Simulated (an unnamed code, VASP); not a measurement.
## SiW6: VASP beside the unnamed code

```
W Si
1.0
     4.46825    0.00000    0.00000
    -2.23413    3.86962    0.00000
     0.00000    0.00000   21.72591
W Si
6 1
Direct
  0.66667 0.33333 0.18411
  0.33333 0.66667 0.22609
  0.00000 0.00000 0.26807
  0.66667 0.33333 0.30709
  0.33333 0.66667 0.34670
  0.00000 0.00000 0.38322
  0.22222 0.44444 0.52591
```

Alike in both runs: task single point; functional PBE; dispersion D3(BJ); k mesh 6 × 6 × 1; occupations gaussian, width 0.1 eV; no spin polarisation.

|  | VASP | unnamed code |
| --- | --- | --- |
| version | VASP 6.6.1 | unnamed code |
| potentials or method | VASP PAW PBE potentials, release 64 (W_sv, Si) | scalar-relativistic, plane waves, PAW |
| plane-wave cutoff (eV) | 520 | 420 |
| valence electrons in the cell | 88 | 88 |

|  | VASP | unnamed code | unnamed code less VASP |
| --- | --- | --- | --- |
| gap on the k mesh at the Fermi level (eV) | none | none | - |
| rms of the force components (eV/Å) | 0.843 | 0.833 | -0.0096 |

Atom by atom the forces differ by 0.022 eV/Å (rms over components). A gap of «none» marks a metal or a gap that the smearing closes. The unnamed code's warnings: dispersion switch in reach, vacuum below fermi.

Neither program's run includes spin-orbit coupling.

How long it took:

|  | VASP | unnamed code |
| --- | --- | --- |
| wall time | not given | 101 s |
| run on | 1 core | 1 thread |
| processor | Intel Xeon 8259CL | Arm Neoverse N1 |
| launch command | `mpirun -np 1 vasp_std > vasp.out` | `dft run input.yaml --threads 1 --pin off --max-ram 3072MiB --backend cpu --events-out ev --progress --plain --runs-dir out` |

Each run was timed once on a shared host, so it is rough. A run may also have computed things that aren't shown. The unnamed code was a development build. These times show the scale of the cost.
